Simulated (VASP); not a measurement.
Here is a VASP 6.6.1 calculation.

The input INCAR:

```
SYSTEM = GaSb
  PREC = Accurate
  ENCUT = 550
  EDIFF = 1E-8
  ISMEAR = 0
  SIGMA = 0.01
  LREAL = .FALSE.
  LASPH = .TRUE.
  NELM = 120
  ALGO = Normal
  ISIF = 2
  LWAVE = .FALSE.
  LCHARG = .FALSE.
  METAGGA = R2SCAN
  LMIXTAU = .TRUE.
  IBRION = 6
  NFREE = 2
  POTIM = 0.015
  NSW = 1
  GGA_COMPAT = .FALSE.
```

KPOINTS

```
regular mesh
0
G
  10 10 10
  0 0 0
```

Contents of POSCAR:

```
GaSb
1.0
    0.0000000000      3.0479500000      3.0479500000
    3.0479500000      0.0000000000      3.0479500000
    3.0479500000      3.0479500000      0.0000000000
Ga Sb
1 1
Direct
    0.0000000000      0.0000000000      0.0000000000
    0.2500000000      0.2500000000      0.2500000000
```

Potentials or basis: VASP PAW PBE potentials, release 64 (Ga_d, Sb).

Launch:

```console
$ cat potpaw_PBE.64/Ga_d/POTCAR potpaw_PBE.64/Sb/POTCAR > POTCAR
$ mpirun -np 1 vasp_std > vasp.out
```

Predict the highest phonon frequency at Γ, LO-TO splitting left out.

231 cm⁻¹.

Phonon frequencies in cm⁻¹ (negative: imaginary):
| q point | frequencies |
| --- | --- |
| (0.000, 0.000, 0.000) | -1 -1 -1 231 231 231 |

Caveat: the cell stands under pressure or tension, which shifts response properties.

Cost: the r2SCAN phonon run behind this took 29 min of wall time on one MPI rank of virtual AMD Turin. The host was shared, so the time is rough.
